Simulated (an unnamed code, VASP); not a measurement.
# One calculation of MoS2, two programs

INCAR

```
ALGO = Normal
DIPOL = 0.5 0.5 0.371
EDIFF = 1E-6
ENCUT = 400
GGA = PS
GGA_COMPAT = F
IDIPOL = 3
ISIF = 2
ISMEAR = 0
LASPH = T
LCHARG = T
LDIPOL = T
LELF = T
LREAL = F
LVACPOTAV = T
LVHAR = T
LWAVE = F
NBANDS = 20
NELM = 120
NELMDL = -8
PREC = Accurate
SIGMA = 0.04
```

Contents of KPOINTS:

```
k-points
0
Gamma
  12 12 1
```

POSCAR

```
MoS2
1.0
    3.2045863062      0.0000000000      0.0000000000
   -1.6022931531      2.7752531498      0.0000000000
    0.0000000000      0.0000000000     24.5200000000
S Mo
2 1
Direct
    0.6666666667      0.3333333333      0.3082554476
    0.6666666667      0.3333333333      0.4343359458
    0.3333333333      0.6666666667      0.3712788866
```

Input for the unnamed code:

```yaml
crystal:
  lattice:
    - [3.2045863062, 0.0, 0.0]
    - [-1.6022931531, 2.7752531498, 0.0]
    - [0.0, 0.0, 24.52]
  atoms:
    - { symbol: S, position: [0.6666666667, 0.3333333333, 0.3082554476] }
    - { symbol: Mo, position: [0.3333333333, 0.6666666667, 0.3712788866] }
    - { symbol: S, position: [0.6666666667, 0.3333333333, 0.4343359458] }
basis:
  ecutwfc: 420
kpoints:
  mp_grid: { grid: [12, 12, 1] }
hamiltonian:
  xc: pbesol
  pseudopotentials: { kind: paw, paw: { folder: soft_1 } }
scf:
  occupations: { method: gaussian, width: 0.04 }
  n_extra_bands: 7
  max_iter: 160
output:
  forces: true
  eigenvalues: true
efield:
  axis: 3
  dipole_correction: true
```

Alike in both runs: task single point; functional PBEsol; k mesh 12 × 12 × 1; occupations gaussian, width 0.04 eV; no spin polarisation.

|  | VASP | unnamed code |
| --- | --- | --- |
| version | VASP 6.6.1 | unnamed code |
| potentials or method | VASP PAW PBE potentials, release 64 (S, Mo_sv), cutoff 400 eV | scalar-relativistic, plane waves, PAW |
| valence electrons in the cell | 26 | 26 |

|  | VASP | unnamed code | unnamed code less VASP |
| --- | --- | --- | --- |
| gap on the k mesh at the Fermi level (eV) | 1.45 | 1.44 | -0.011 |
| least direct gap on the mesh (eV) | 1.59 | 1.59 | -0.004 |
| rms of the force components (eV/Å) | 0.077 | 0.079 | +0.0019 |

VASP's potentials were made for PBE, not for PBEsol, and the unnamed code warns of the same on its side.

How long it took:

- unnamed code: 6.1 s of wall time on 2 threads of an Intel Xeon Platinum 8375C (Ice Lake), started by `dft run input.yaml --threads 2 --pin off --max-ram 5120MiB --backend cpu --events-out ev --progress --plain --runs-dir out`.

Each time is that of a single run on a host shared with other jobs, which can slow it. A run may also have computed things that aren't shown. The unnamed code was a development build.
